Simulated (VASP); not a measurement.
# Zr (P6_3/mmc) in VASP: single point with PBEsol

Aim: the single point of Zr with PBEsol.

Program: VASP 6.6.1. These are calculated values, not measurements. Logs are shortened: lines on timing, memory, paths and dates and some standing lists are left out, and cuts for length are marked.

## (1) The cell of the first run

The structure is hexagonal, space group P6_3/mmc (No. 194). Conventional cell: a = 3.180 Å, b = 3.180 Å, c = 5.136 Å, α = 90.00°, β = 90.00°, γ = 120.00°. Zr (site symmetry -6m2) has 12 Zr at 3.16 to 3.18 Å within 4.2 Å.

## (2) Single point, PBEsol

INCAR reads:

```
SYSTEM = Zr
  PREC = Accurate
  ENCUT = 500
  EDIFF = 1E-6
  ISMEAR = -1
  SIGMA = 0.05
  LREAL = .FALSE.
  LASPH = .TRUE.
  NELM = 120
  ALGO = Normal
  ISIF = 2
  LWAVE = .FALSE.
  LCHARG = .FALSE.
  GGA = PS
  NBANDS = 19
  GGA_COMPAT = .FALSE.
```

KPOINTS reads:

```
Automatic mesh
0
G
  8 8 5
  0 0 0
```

POSCAR reads:

```
Zr
1.0
    3.1796978538      0.0000000000      0.0000000000
   -1.5898489269      2.7536991177      0.0000000000
    0.0000000000      0.0000000000      5.1363762097
Zr
2
Direct
    0.3333333333      0.6666666667      0.2500000000
    0.6666666667      0.3333333333      0.7500000000
```

Potentials or basis: VASP PAW PBE potentials, release 64 (Zr_sv).

Run with:

```bash
$ cat potpaw_PBE.64/Zr_sv/POTCAR > POTCAR
$ mpirun -np 1 vasp_std > vasp.out
```

OUTCAR:

```text
SYSTEM = Zr
   PREC = Accurate
   ENCUT = 500
   EDIFF = 1E-6
   ISMEAR = -1
   LREAL = .FALSE.
   LASPH = .TRUE.
   NELM = 120
   ISIF = 2
   GGA = PS

 ion  position               nearest neighbor table
   1  0.333  0.667  0.250-   2 3.16   2 3.16   2 3.16   2 3.16   2 3.16   2 3.16
   2  0.667  0.333  0.750-   1 3.16   1 3.16   1 3.16   1 3.16   1 3.16   1 3.16

  LATTYP: Found a hexagonal cell.
 ALAT       =     3.1796978538
 C/A-ratio  =     1.6153661278

  Lattice vectors:

 A1 = (   3.1796978538,   0.0000000000,   0.0000000000)
 A2 = (  -1.5898489269,   2.7536991177,   0.0000000000)
 A3 = (   0.0000000000,   0.0000000000,   5.1363762097)

Analysis of symmetry for initial positions (statically):
=====================================================================
 Subroutine PRICEL returns:
 Original cell was already a primitive cell.

 Routine SETGRP: Setting up the symmetry group for a
 hexagonal supercell.

 Subroutine GETGRP returns: Found 24 space group operations
 (whereof 12 operations were pure point group operations)
 out of a pool of 24 trial point group operations.

The static configuration has the point symmetry D_3d.
 The point group associated with its full space group is D_6h.

Analysis of symmetry for dynamics (positions and initial velocities):
=====================================================================
 Subroutine PRICEL returns:
 Original cell was already a primitive cell.

 Routine SETGRP: Setting up the symmetry group for a
 hexagonal supercell.

 Subroutine GETGRP returns: Found 24 space group operations
 (whereof 12 operations were pure point group operations)
 out of a pool of 24 trial point group operations.

The dynamic configuration has the point symmetry D_3d.
 The point group associated with its full space group is D_6h.

 Subroutine INISYM returns: Found 24 space group operations
 (whereof 12 operations are pure point group operations),
 and found     1 'primitive' translations

----------------------------------------------------------------------------------------

                                     Primitive cell

  volume of cell :      44.9738

  direct lattice vectors                    reciprocal lattice vectors
     3.179697854  0.000000000  0.000000000     0.314495290  0.181573941  0.000000000
    -1.589848927  2.753699118  0.000000000     0.000000000  0.363147881  0.000000000
     0.000000000  0.000000000  5.136376210     0.000000000  0.000000000  0.194689789

  length of vectors
     3.179697854  3.179697854  5.136376210     0.363147881  0.363147881  0.194689789

  position of ions in fractional coordinates (direct lattice)
     0.333333333  0.666666667  0.250000000
     0.666666667  0.333333333  0.750000000

  ion indices of the primitive-cell ions
   primitive index   ion index
                 1           1
                 2           2

----------------------------------------------------------------------------------------

 KPOINTS: Automatic mesh

Automatic generation of k-mesh.
 Grid dimensions read from file:
 generate k-points for:    8    8    5

 Generating k-lattice:

  Cartesian coordinates                     Fractional coordinates (reciprocal lattice)
     0.039311911  0.022696743  0.000000000     0.125000000 -0.000000000  0.000000000
     0.000000000  0.045393485  0.000000000     0.000000000  0.125000000  0.000000000
     0.000000000  0.000000000  0.038937958     0.000000000  0.000000000  0.200000000

  Length of vectors
     0.045393485  0.045393485  0.038937958

  Shift w.r.t. Gamma in fractional coordinates (k-lattice)
     0.000000000  0.000000000  0.000000000

 Subroutine IBZKPT returns following result:
 ===========================================

 Found     30 irreducible k-points:

 Following reciprocal coordinates:
            Coordinates               Weight
  0.000000  0.000000  0.000000      1.000000
  0.125000  0.000000  0.000000      6.000000
  0.250000  0.000000  0.000000      6.000000
  0.375000  0.000000  0.000000      6.000000
  0.500000  0.000000  0.000000      3.000000
  0.125000  0.125000  0.000000      6.000000
[... 16 lines left out ...]
  0.250000  0.000000  0.400000     12.000000
  0.375000  0.000000  0.400000     12.000000
 [... further k-points ...]
   k-points           NKPTS =     30   k-points in BZ     NKDIM =     30   number of bands    NBANDS=     19
   number of dos      NEDOS =    301   number of ions     NIONS =      2
   total plane-waves  NPLWV =  23040
   dimension x,y,z NGX =    24 NGY =   24 NGZ =   40
   dimension x,y,z NGXF=    48 NGYF=   48 NGZF=   80
   ions per type =               2
   NGX,Y,Z   is equivalent  to a cutoff of  12.55, 12.55, 12.95 a.u.
   NGXF,Y,Z  is equivalent  to a cutoff of  25.10, 25.10, 25.89 a.u.
 SYSTEM =  Zr
   PREC   = accura    normal or accurate (medium, high low for compatibility)
   ISTART =      0    job   : 0-new  1-cont  2-samecut
   ICHARG =      2    charge: 1-file 2-atom 10-const
   ISPIN  =      1    spin polarized calculation?
   LNONCOLLINEAR =      F non collinear calculations
   LSORBIT =      F    spin-orbit coupling
   LASPH  =      T    aspherical Exc in radial PAW
   ENCUT  =  500.0 eV  36.75 Ry    6.06 a.u.   5.80  5.80  9.36*2*pi/ulx,y,z
   NELM   =    120;   NELMIN=  2; NELMDL= -5     # of ELM steps
   EDIFF  = 0.1E-05   stopping-criterion for ELM
   LREAL  =      F    real-space projection
   EDIFFG = 0.1E-04   stopping-criterion for IOM
   NSW    =      0    number of steps for IOM
   IBRION =     -1    ionic relax: 0-MD 1-quasi-New 2-CG
   NFREE  =      0    steps in history (QN), initial steepest desc. (CG)
   ISIF   =      2    stress and relaxation
   ISYM   =      2    0-nonsym 1-usesym 2-fastsym
   POTIM  = 0.5000    time-step for ionic-motion
   TEBEG  =    0.0;   TEEND  =   0.0 temperature during run
   PSTRESS=    0.0 pullay stress
   NELECT =      24.0000    total number of electrons
   NUPDOWN=      -1.0000    fix difference up-down
   EMIN   =  10.00;   EMAX   =-10.00  energy-range for DOS
   EFERMI =   0.00;   METHOD = LEGACY
   ISMEAR =    -1;   SIGMA  =   0.05  broadening in eV -4-tet -1-fermi 0-gaus
   EFERMI_NEDOS =   21; number of points for ismear=-14 and -15
   IALGO  =     38    algorithm
   IMIX   =      4    mixing-type and parameters
     AMIX     =   0.40;   BMIX     =  1.00
     AMIX_MAG =   1.60;   BMIX_MAG =  1.00
  volume/ion in A,a.u.               =      22.49       151.75
  Fermi-wavevector in a.u.,A,eV,Ry     =   1.327880  2.509330 23.990684  1.763266
  Thomas-Fermi vector in A             =   2.457159
   LORBIT       =      0    0 simple, 1 ext, 2 COOP (PROOUT), +10 PAW based schemes
   GGA     = PS    functional components
   LHFCALC =     F    Hartree Fock is set to
   AEXX    =    0.0000 exact exchange contribution
   IVDW    =     0    specifies the selected vdW correction
   LEPSILON=     F    determine dielectric tensor
   LRPA    =     F    only Hartree local field effects (RPA)
 non-spin polarized calculation
  energy-cutoff  :      500.00
  volume of cell :       44.97
 maximum number of plane-waves:      1158
 NGX is ok and might be reduce to    24

 number of electron      24.0000000 magnetization

 Free energy of the ion-electron system (eV)
  ---------------------------------------------------
  ext. energy  EPLUGINS =         0.00000000
  ---------------------------------------------------
  free energy    TOTEN  =       -18.16841087 eV

  energy without entropy =      -18.15210665  energy(sigma->0) =      -18.16025876

 E-fermi :   9.2677     XC(G=0): -11.3622

 val. band max:        9.2441769864   @ k =   0.0000   0.0000   0.4000
 cond. band min:       9.3402434433   @ k =   0.3750   0.2500   0.2000
 fundamental gap:      0.0960664569
 Fermi energy:         9.2676743935

 k-point     1 :       0.0000    0.0000    0.0000
  band No.  band energies     occupation
      1     -39.4129      2.00000
      2     -39.2420      2.00000
      3     -18.0120      2.00000
      4     -17.0378      2.00000
      5     -17.0378      2.00000
      6     -16.9068      2.00000
[... 11 lines left out ...]
     18      11.5546      0.00000
     19      13.8847      0.00000

 k-point     2 :       0.1250    0.0000    0.0000
  band No.  band energies     occupation
      1     -39.3922      2.00000
      2     -39.2327      2.00000
      3     -17.9591      2.00000
      4     -17.1595      2.00000
      5     -17.0761      2.00000
      6     -17.0151      2.00000
[... 11 lines left out ...]
     18      11.2376      0.00000
     19      14.1402      0.00000

 k-point     3 :       0.2500    0.0000    0.0000
  band No.  band energies     occupation
      1     -39.3398      2.00000
      2     -39.2121      2.00000
      3     -17.8167      2.00000
      4     -17.4514      2.00000
      5     -17.2994      2.00000
      6     -17.1630      2.00000
[... 11 lines left out ...]
     18      12.3577      0.00000
     19      14.5040      0.00000

 k-point     4 :       0.3750    0.0000    0.0000
  band No.  band energies     occupation
      1     -39.2809      2.00000
      2     -39.1972      2.00000
      3     -17.7390      2.00000
      4     -17.6346      2.00000
      5     -17.5650      2.00000
      6     -17.2448      2.00000
[... 11 lines left out ...]
     18      13.8576      0.00000
     19      14.6942      0.00000

 k-point     5 :       0.5000    0.0000    0.0000
  band No.  band energies     occupation
      1     -39.2516      2.00000
      2     -39.1958      2.00000
      3     -17.8562      2.00000
      4     -17.6707      2.00000
      5     -17.5271      2.00000
      6     -17.2776      2.00000
[... 11 lines left out ...]
     18      14.8580      0.00000
     19      15.7195      0.00000

 k-point     6 :       0.1250    0.1250    0.0000
  band No.  band energies     occupation
      1     -39.3556      2.00000
      2     -39.2177      2.00000
      3     -17.8612      2.00000
      4     -17.3268      2.00000
      5     -17.2720      2.00000
      6     -17.0986      2.00000
[... 11 lines left out ...]
     18      12.1756      0.00000
     19      14.2875      0.00000

 k-point     7 :       0.2500    0.1250    0.0000
  band No.  band energies     occupation
      1     -39.2993      2.00000
      2     -39.2005      2.00000
      3     -17.6957      2.00000
      4     -17.5946      2.00000
      5     -17.4908      2.00000
      6     -17.2292      2.00000
[... 11 lines left out ...]
     18      13.7825      0.00000
     19      14.4110      0.00000

 k-point     8 :       0.3750    0.1250    0.0000
  band No.  band energies     occupation
      1     -39.2519      2.00000
      2     -39.1955      2.00000
      3     -17.7929      2.00000
      4     -17.6196      2.00000
      5     -17.5299      2.00000
      6     -17.3313      2.00000
[... 256 lines left out ...]
 k-point    20 :       0.3750    0.2500    0.2000
  band No.  band energies     occupation
      1     -39.2223      2.00000
      2     -39.2034      2.00000
      3     -17.7563      2.00000
      4     -17.6493      2.00000
      5     -17.5560      2.00000
      6     -17.3324      2.00000
[... 11 lines left out ...]
     18      14.2421      0.00000
     19      16.2003      0.00000

 k-point    21 :       0.0000    0.0000    0.4000
  band No.  band energies     occupation
      1     -39.3546      2.00000
      2     -39.3018      2.00000
      3     -17.6483      2.00000
      4     -17.3077      2.00000
      5     -16.9873      2.00000
      6     -16.9873      2.00000
[... 11 lines left out ...]
     18      12.9216      0.00000
     19      13.7023      0.00000

 k-point    22 :       0.1250    0.0000    0.4000
  band No.  band energies     occupation
      1     -39.3377      2.00000
      2     -39.2884      2.00000
      3     -17.6435      2.00000
      4     -17.3509      2.00000
      5     -17.0823      2.00000
      6     -17.0184      2.00000
[... 11 lines left out ...]
     18      12.9046      0.00000
     19      13.6787      0.00000

 k-point    23 :       0.2500    0.0000    0.4000
  band No.  band energies     occupation
      1     -39.2960      2.00000
      2     -39.2566      2.00000
      3     -17.6897      2.00000
      4     -17.5385      2.00000
      5     -17.2403      2.00000
      6     -17.0995      2.00000
[... 11 lines left out ...]
     18      13.0803      0.00000
     19      13.6868      0.00000

 k-point    24 :       0.3750    0.0000    0.4000
  band No.  band energies     occupation
      1     -39.2521      2.00000
      2     -39.2262      2.00000
      3     -17.8517      2.00000
      4     -17.7763      2.00000
      5     -17.2661      2.00000
      6     -17.1619      2.00000
[... 11 lines left out ...]
     18      13.8570      0.00000
     19      14.1961      0.00000

 [... further k-points ...]
[... 5 lines left out ...]
  --------------------------------------------------------------------------------------
  -------------------------------------------------------------------------------------
  Total        0.0266739      0.0266739      0.0341385      0.0000000      0.0000000      0.0000000
  in kB        0.9502511      0.9502511      1.2161751      0.0000000      0.0000000      0.0000000
  external PRESSURE =       1.0388925 kB  Pullay stress =       0.0000000 kB

 VOLUME and BASIS-vectors are now :
 -----------------------------------------------------------------------------
  energy-cutoff  :      500.00
  volume of cell :       44.97
      direct lattice vectors                 reciprocal lattice vectors
     3.179697854  0.000000000  0.000000000     0.314495290  0.181573941  0.000000000
    -1.589848927  2.753699118  0.000000000     0.000000000  0.363147881  0.000000000
     0.000000000  0.000000000  5.136376210     0.000000000  0.000000000  0.194689789

 POSITION                                       TOTAL-FORCE (eV/Angst)
 -----------------------------------------------------------------------------------
     -0.00000      1.83580      1.28409        -0.000000      0.000000      0.000000
      1.58985      0.91790      3.85228         0.000000     -0.000000      0.000000
 -----------------------------------------------------------------------------------
    total drift:                               -0.000000      0.000000     -0.000000

  FREE ENERGIE OF THE ION-ELECTRON SYSTEM (eV)
  ---------------------------------------------------
  free  energy   TOTEN  =       -18.1684108734 eV

  energy  without entropy=      -18.1521066535  energy(sigma->0) =      -18.16025876
```

Wall time 15 s (1 thread of Intel Xeon 8481C, shared host); peak memory 0.16 GiB.

Results:

- Free energy: -18.1684 eV
- Pressure: 0.1 GPa
- Band gap on the k mesh: zero (bands 12 and 13 overlap by 1.16 eV)

Caveat: the PAW data sets were made with another functional, which shifts forces and pressure a little.

The gap in the log of VASP goes by the Fermi energy; the results here count the filled bands.